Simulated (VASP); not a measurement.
# Li2NbO3 (R-3m) in VASP: single point with PBE

Aim: the single point of Li2NbO3 with PBE.

All numbers are computed with VASP 6.6.1; they aren't measurements. Logs are shortened: lines on timing, memory, paths and dates and some standing lists are left out, and cuts for length are marked.

### Step 1. The cell of the first run

The structure is trigonal, space group R-3m (No. 166). The conventional cell has a = 4.458 Å, b = 4.458 Å, c = 11.296 Å, α = 90.00°, β = 90.00°, γ = 120.00°. Li (site symmetry 3m) has 3 Nb at 2.62 Å and 9 O at 2.62 to 2.71 Å and 4 Li at 2.76 to 2.77 Å within 3.5 Å. Nb (site symmetry -3m) has 6 O at 2.28 Å and 6 Li at 2.62 Å within 3.0 Å. Within 2.9 Å of O (site symmetry 2/m) lie 4 O at 2.23 Å and 2 Nb at 2.28 Å and 6 Li at 2.62 to 2.71 Å.

The cell was generated, and may not be a known phase.

### Step 2. Single point, PBE, collinear spin, ferromagnetic start

Input file INCAR:

```
SYSTEM = Li2NbO3
PREC = Accurate ; ENCUT = 1000
EDIFF = 1E-6 ; ISMEAR = 0
SIGMA = 0.1 ; LREAL = .FALSE.
LASPH = .TRUE. ; NELM = 300
ALGO = All ; ISIF = 2
LWAVE = .FALSE. ; LCHARG = .FALSE.
ISPIN = 2 ; MAGMOM = 0.02 0.02 0.13 0.62 0.62 0.62
LORBIT = 11 ; LMAXMIX = 4
GGA = PE ; NBANDS = 32
GGA_COMPAT = .FALSE. ; ISEARCH = 1
KPAR = 4
```

Input file KPOINTS:

```
Automatic mesh
0
G
  6 6 6
  0 0 0
```

Input file POSCAR:

```
Li2NbO3
1.0
    2.2292287300      1.2870458100      3.7653835100
   -2.2292287300      1.2870458100      3.7653835100
    0.0000000000     -2.5740916200      3.7653835100
Li Nb O
2 1 3
Direct
    0.1226730000      0.1226730000      0.1226730000
    0.8773270000      0.8773270000      0.8773270000
    0.5000000000      0.5000000000      0.5000000000
    0.5000000000      0.0000000000      0.5000000000
    0.0000000000      0.5000000000      0.5000000000
    0.5000000000      0.5000000000      0.0000000000
```

Potentials or basis: VASP PAW PBE potentials, release 64 (Li_sv, Nb_sv, O).

Run with:

```console
$ cat potpaw_PBE.64/Li_sv/POTCAR potpaw_PBE.64/Nb_sv/POTCAR potpaw_PBE.64/O/POTCAR > POTCAR
$ mpirun -np 4 vasp_std > vasp.out
```

OUTCAR:

```text
SYSTEM = Li2NbO3
   PREC = Accurate
   ENCUT = 1000
   EDIFF = 1E-6
   ISMEAR = 0
   LREAL = .FALSE.
   LASPH = .TRUE.
   NELM = 300
   ISIF = 2
   ISPIN = 2
   LORBIT = 11
   GGA = PE

 ion  position               nearest neighbor table
   1  0.123  0.123  0.123-   3 2.62   3 2.62   3 2.62
   2  0.877  0.877  0.877-   3 2.62   3 2.62   3 2.62
   3  0.500  0.500  0.500-   4 2.28   5 2.28   4 2.28   5 2.28   6 2.28   6 2.28   2 2.62   1 2.62
                             2 2.62   1 2.62   2 2.62   1 2.62
   4  0.500  0.000  0.500-   3 2.28   3 2.28
   5  0.000  0.500  0.500-   3 2.28   3 2.28
   6  0.500  0.500  0.000-   3 2.28   3 2.28

  LATTYP: Found a trigonal (rhomboedric) cell.
 ALAT       =     4.5611468541
 COS(alpha) =     0.5222605016

  Lattice vectors:

 A1 = (   2.2292287300,   1.2870458100,   3.7653835100)
 A2 = (  -2.2292287300,   1.2870458100,   3.7653835100)
 A3 = (   0.0000000000,  -2.5740916200,   3.7653835100)

Analysis of symmetry for initial positions (statically):
=====================================================================
 Subroutine PRICEL returns:
 Original cell was already a primitive cell.

 Routine SETGRP: Setting up the symmetry group for a
 trigonal (rhombohedral) supercell.

 Subroutine GETGRP returns: Found 12 space group operations
 (whereof 12 operations were pure point group operations)
 out of a pool of 12 trial point group operations.

The static configuration has the point symmetry D_3d.

Analysis of symmetry for dynamics (positions and initial velocities):
=====================================================================
 Subroutine PRICEL returns:
 Original cell was already a primitive cell.

 Routine SETGRP: Setting up the symmetry group for a
 trigonal (rhombohedral) supercell.

 Subroutine GETGRP returns: Found 12 space group operations
 (whereof 12 operations were pure point group operations)
 out of a pool of 12 trial point group operations.

The dynamic configuration has the point symmetry D_3d.

Analysis of structural, dynamic, and magnetic symmetry:
=====================================================================
 Subroutine PRICEL returns:
 Original cell was already a primitive cell.

 Routine SETGRP: Setting up the symmetry group for a
 trigonal (rhombohedral) supercell.

 Subroutine GETGRP returns: Found 12 space group operations
 (whereof 12 operations were pure point group operations)
 out of a pool of 12 trial point group operations.

The overall configuration has the point symmetry D_3d.

 Subroutine INISYM returns: Found 12 space group operations
 (whereof 12 operations are pure point group operations),
 and found     1 'primitive' translations

----------------------------------------------------------------------------------------

                                     Primitive cell

  volume of cell :      64.8200

  direct lattice vectors                    reciprocal lattice vectors
     2.229228730  1.287045810  3.765383510     0.224292821  0.129495520  0.088525732
    -2.229228730  1.287045810  3.765383510    -0.224292821  0.129495520  0.088525732
     0.000000000 -2.574091620  3.765383510     0.000000000 -0.258991040  0.088525732

  length of vectors
     4.561146854  4.561146854  4.561146856     0.273702694  0.273702694  0.273702693

  position of ions in fractional coordinates (direct lattice)
     0.122673000  0.122673000  0.122673000
     0.877327000  0.877327000  0.877327000
     0.500000000  0.500000000  0.500000000
     0.500000000  0.000000000  0.500000000
     0.000000000  0.500000000  0.500000000
     0.500000000  0.500000000  0.000000000

  ion indices of the primitive-cell ions
   primitive index   ion index
                 1           1
                 2           2
                 3           3
                 4           4
                 5           5
                 6           6

----------------------------------------------------------------------------------------
[... 30 lines left out ...]
  0.500000 -0.000000  0.000000      3.000000
  0.166667  0.166667  0.000000      6.000000
  0.333333  0.166667  0.000000     12.000000
[... 16 lines left out ...]
  0.500000  0.500000  0.166667      6.000000
 -0.333333  0.500000  0.166667     12.000000
 [... further k-points ...]
   k-points           NKPTS =     32   k-points in BZ     NKDIM =     32   number of bands    NBANDS=     32
   number of dos      NEDOS =    301   number of ions     NIONS =      6
   total plane-waves  NPLWV = 110592
   dimension x,y,z NGX =    48 NGY =   48 NGZ =   48
   dimension x,y,z NGXF=    96 NGYF=   96 NGZF=   96
   ions per type =               2   1   3
   NGX,Y,Z   is equivalent  to a cutoff of  17.50, 17.50, 17.50 a.u.
   NGXF,Y,Z  is equivalent  to a cutoff of  34.99, 34.99, 34.99 a.u.
 SYSTEM =  Li2NbO3
   PREC   = accura    normal or accurate (medium, high low for compatibility)
   ISTART =      0    job   : 0-new  1-cont  2-samecut
   ICHARG =      2    charge: 1-file 2-atom 10-const
   ISPIN  =      2    spin polarized calculation?
   LNONCOLLINEAR =      F non collinear calculations
   LSORBIT =      F    spin-orbit coupling
   LASPH  =      T    aspherical Exc in radial PAW
   ENCUT  = 1000.0 eV  73.50 Ry    8.57 a.u.  11.76 11.76 11.76*2*pi/ulx,y,z
   NELM   =    300;   NELMIN=  2; NELMDL= -5     # of ELM steps
   EDIFF  = 0.1E-05   stopping-criterion for ELM
   LREAL  =      F    real-space projection
   EDIFFG = 0.1E-04   stopping-criterion for IOM
   NSW    =      0    number of steps for IOM
   IBRION =     -1    ionic relax: 0-MD 1-quasi-New 2-CG
   NFREE  =      0    steps in history (QN), initial steepest desc. (CG)
   ISIF   =      2    stress and relaxation
   ISYM   =      2    0-nonsym 1-usesym 2-fastsym
   POTIM  = 0.5000    time-step for ionic-motion
   TEBEG  =    0.0;   TEEND  =   0.0 temperature during run
   PSTRESS=    0.0 pullay stress
   NELECT =      37.0000    total number of electrons
   NUPDOWN=      -1.0000    fix difference up-down
   EMIN   =  10.00;   EMAX   =-10.00  energy-range for DOS
   EFERMI =   0.00;   METHOD = LEGACY
   ISMEAR =     0;   SIGMA  =   0.10  broadening in eV -4-tet -1-fermi 0-gaus
   EFERMI_NEDOS =   21; number of points for ismear=-14 and -15
   IALGO  =     58    algorithm
   IMIX   =      4    mixing-type and parameters
     AMIX     =   0.40;   BMIX     =  1.00
     AMIX_MAG =   1.60;   BMIX_MAG =  1.00
  volume/ion in A,a.u.               =      10.80        72.90
  Fermi-wavevector in a.u.,A,eV,Ry     =   1.358019  2.566283 25.092060  1.844214
  Thomas-Fermi vector in A             =   2.484888
   LORBIT       =     11    0 simple, 1 ext, 2 COOP (PROOUT), +10 PAW based schemes
   GGA     = PE    functional components
   LHFCALC =     F    Hartree Fock is set to
   AEXX    =    0.0000 exact exchange contribution
   IVDW    =     0    specifies the selected vdW correction
   LEPSILON=     F    determine dielectric tensor
   LRPA    =     F    only Hartree local field effects (RPA)
 spin polarized calculation
 Gauss-broadening in eV      SIGMA  =   0.10
  energy-cutoff  :     1000.00
  volume of cell :       64.82
 maximum number of plane-waves:      4693
   NGX = 23   NGY = 23   NGZ = 23

 number of electron      36.9999999 magnetization       1.9871986

 Free energy of the ion-electron system (eV)
  ---------------------------------------------------
  ext. energy  EPLUGINS =         0.00000000
  ---------------------------------------------------
  free energy    TOTEN  =       -30.98127812 eV

  energy without entropy =      -30.96545317  energy(sigma->0) =      -30.97336564

 E-fermi :   5.5265     XC(G=0): -10.6642

 val. band max:        5.5245668355   @ k =   0.3333  -0.0000   0.0000
 cond. band min:       5.5361317139   @ k =  -0.1667   0.3333   0.1667
 fundamental gap:      0.0115648784
 Fermi energy:         5.5265498029

 spin component 1

 k-point     1 :       0.0000    0.0000    0.0000
  band No.  band energies     occupation
      1     -50.3068      1.00000
      2     -40.9595      1.00000
      3     -40.9226      1.00000
      4     -26.3932      1.00000
      5     -26.3932      1.00000
      6     -26.2874      1.00000
[... 781 lines left out ...]
     29      16.0610      0.00000
     30      16.7861      0.00000

 [... further k-points ...]

 spin component 2

 k-point     1 :       0.0000    0.0000    0.0000
  band No.  band energies     occupation
      1     -50.1971      1.00000
      2     -40.9493      1.00000
      3     -40.9127      1.00000
      4     -26.2346      1.00000
      5     -26.2346      1.00000
      6     -26.2332      1.00000
[... 781 lines left out ...]
     29      16.1144      0.00000
     30      17.0156      0.00000

 [... further k-points ...]

 [bands above 30 left out]

------------------------ aborting loop because EDIFF is reached ----------------------------------------

  FORCE on cell =-STRESS in cart. coord.  units (eV):
  Direction    XX          YY          ZZ          XY          YZ          ZX
  --------------------------------------------------------------------------------------
  -------------------------------------------------------------------------------------
  Total       10.8195483     10.8195483    -25.5924082      0.0000000      0.0000000      0.0000000
  in kB      267.4302979    267.4302990   -632.5758875      0.0000000      0.0000000      0.0000000
  external PRESSURE =     -32.5717635 kB  Pullay stress =       0.0000000 kB

 VOLUME and BASIS-vectors are now :
 -----------------------------------------------------------------------------
  energy-cutoff  :     1000.00
  volume of cell :       64.82
      direct lattice vectors                 reciprocal lattice vectors
     2.229228730  1.287045810  3.765383510     0.224292821  0.129495520  0.088525732
    -2.229228730  1.287045810  3.765383510    -0.224292821  0.129495520  0.088525732
     0.000000000 -2.574091620  3.765383510     0.000000000 -0.258991040  0.088525732

 POSITION                                       TOTAL-FORCE (eV/Angst)
 -----------------------------------------------------------------------------------
      0.00000      0.00000      1.38573         0.000000      0.000000     -0.867602
      0.00000      0.00000      9.91042         0.000000     -0.000000      0.867602
      0.00000      0.00000      5.64808        -0.000000      0.000000      0.000000
      1.11461     -0.64352      3.76538         0.000000      0.000000      0.000000
     -1.11461     -0.64352      3.76538         0.000000      0.000000      0.000000
      0.00000      1.28705      3.76538        -0.000000      0.000000      0.000000
 -----------------------------------------------------------------------------------
    total drift:                                0.000000      0.000000     -0.000000

  FREE ENERGIE OF THE ION-ELECTRON SYSTEM (eV)
  ---------------------------------------------------
  free  energy   TOTEN  =       -30.9812781202 eV

  energy  without entropy=      -30.9654688894  energy(sigma->0) =      -30.97337350

 total charge

# of ion       s       p       d       tot
------------------------------------------
    1        2.029   0.060   0.000   2.089
    2        2.029   0.060   0.000   2.089
    3        2.166   5.980   2.312  10.458
    4        1.594   3.240   0.000   4.834
    5        1.594   3.240   0.000   4.834
    6        1.594   3.240   0.000   4.834
--------------------------------------------------
tot         11.008  15.820   2.312  29.140

 magnetization (x)

# of ion       s       p       d       tot
------------------------------------------
    1        0.002   0.003   0.000   0.005
    2        0.002   0.003   0.000   0.005
    3        0.009  -0.003   0.156   0.162
    4        0.010   0.505   0.000   0.516
    5        0.010   0.505   0.000   0.516
    6        0.010   0.505   0.000   0.516
--------------------------------------------------
tot          0.044   1.520   0.156   1.720
```

Run time: 4.2 min. Hardware: 4 MPI ranks of AMD EPYC 7R13 (Zen 3), shared host; peak memory 0.83 GiB.

Results:

```
Free energy                                           : -30.9813 eV
Pressure                                              : -3.3 GPa
Largest force                                         : 0.868 eV/Å
Net moment                                            : 1.99 μB per cell
Site moments                                          : Li +0.01; Nb +0.16; O +0.52 μB
Valence electrons inside the program's atomic spheres : Li 2.09; Nb 10.46; O 4.83
```

Forces in eV/Å, atoms in the order of the input:
```
Li   0.000  0.000 -0.868
Li   0.000  0.000  0.868
Nb   0.000  0.000  0.000
O    0.000  0.000  0.000
O    0.000  0.000  0.000
O    0.000  0.000  0.000
```

Stress tensor (GPa, compression positive):
```
 26.74   0.00   0.00
  0.00  26.74   0.00
  0.00   0.00 -63.26
```

Caveat: the stress differs along the axes, from -63 to 27 GPa.
